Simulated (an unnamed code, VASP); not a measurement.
## One calculation of MgI2, two programs

```
CELL_PARAMETERS angstrom
4.09537 0.00000 0.00000
-2.04769 3.54670 0.00000
0.00000 0.00000 30.60000
ATOMIC_POSITIONS crystal
I 0.33333 0.66667 0.22961
I 0.66667 0.33333 0.33902
Mg 0.00000 0.00000 0.28431
```

Alike in both runs: functional PBEsol; dispersion D4; k mesh 12 × 12 × 1; occupations gaussian, width 0.03 eV; no spin polarisation.

The unnamed code relaxed the structure, and its values are those at the end. VASP's run is a single point on that final structure, the one shown.

|  | VASP | unnamed code |
| --- | --- | --- |
| version | VASP 6.6.1 | unnamed code |
| potentials or method | VASP PAW PBE potentials, release 64 (I, Mg) | scalar-relativistic, plane waves, PAW |
| plane-wave cutoff (eV) | 520 | 420 |
| valence electrons in the cell | 16 | 44 |

VASP gave:

| Property | Result |
| --- | --- |
| gap on the k mesh at the Fermi level (eV) | 3.59 |
| least direct gap on the mesh (eV) | 4.10 |

Question: Estimate the unnamed code's values.

Answer: gap on the k mesh at the Fermi level (eV): 3.60; least direct gap on the mesh (eV): 4.11.

VASP's potentials were made for PBE, not for PBEsol, and the unnamed code warns of the same on its side. VASP's potentials hold 16 valence electrons a cell and the unnamed code's 44, so a difference there can come from the potentials and not from the codes. The unnamed code's warnings: slab cell height set, structure snapped to symmetry.

Spin-orbit coupling is off throughout.

How long it took:

|  | unnamed code | VASP |
| --- | --- | --- |
| wall time | 56 s | not given |
| run on | 2 threads | 1 core |
| processor | Arm Neoverse V2 | AMD EPYC 7R43 (Zen 3) |
| launch command | `dft run input.yaml --threads 2 --pin off --max-ram 5120MiB --backend cpu --events-out ev --progress --plain --runs-dir out` | `mpirun -np 1 vasp_std > vasp.out` |

Each run was timed once on a shared host, so it is rough. The unnamed code's time covers its whole relaxation, of 6 steps. The unnamed code was a development build.
